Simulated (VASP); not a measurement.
Runs of VASP 6.6.1 on TiTe. The structure is that of space group Pm-3m (No. 221), or close to it. The cells are those of the table. 

```csv
task,cell,gap on the mesh (eV),pressure (GPa)
single point,"a = 3.291 Å, 2 atoms",none,10.2
single point,"a = 3.226 Å, 2 atoms",none,(a)
relaxation of cell and atoms,"relaxed to 30 GPa from a = 3.631 Å, 2 atoms",none,29.9
single point,"a = 3.378 Å, 2 atoms",none,0.2
single point,"a = 3.174 Å, 2 atoms",none,30.2
```

Alike in all rows: level PBEsol; potentials or basis VASP PAW PBE potentials, release 64 (Ti_sv, Te); no spin polarisation; k mesh 7 × 7 × 7; cutoff (eV) 500; smearing fermi-dirac 0.05 eV.

Fill in the values left out.

(a) 20.2.

Caveats: the PAW data sets were made with another functional, which shifts forces and pressure a little; spin-orbit coupling is left out, which moves the levels of the heavy elements; the cell stands under pressure (at least some runs); the cell is relaxed towards a set pressure, so the run minimises the enthalpy, not the energy (at least some runs).

A k mesh can miss the band edges, and the runs leave out spin-orbit coupling on Te.

A gap of «none» marks levels without a gap at the run's occupations.

Wall-clock times with 2 atoms in the input: PBEsol single point (4 runs), 7.6 to 12 s each; PBEsol cell relaxation, 2.2 min. They ran on one MPI rank of Intel Xeon (Emerald Rapids) or Intel Xeon 8481C. Launch command: `mpirun -np 1 vasp_std > vasp.out`. Each time covers all that its run computed. The hosts were shared with other jobs.
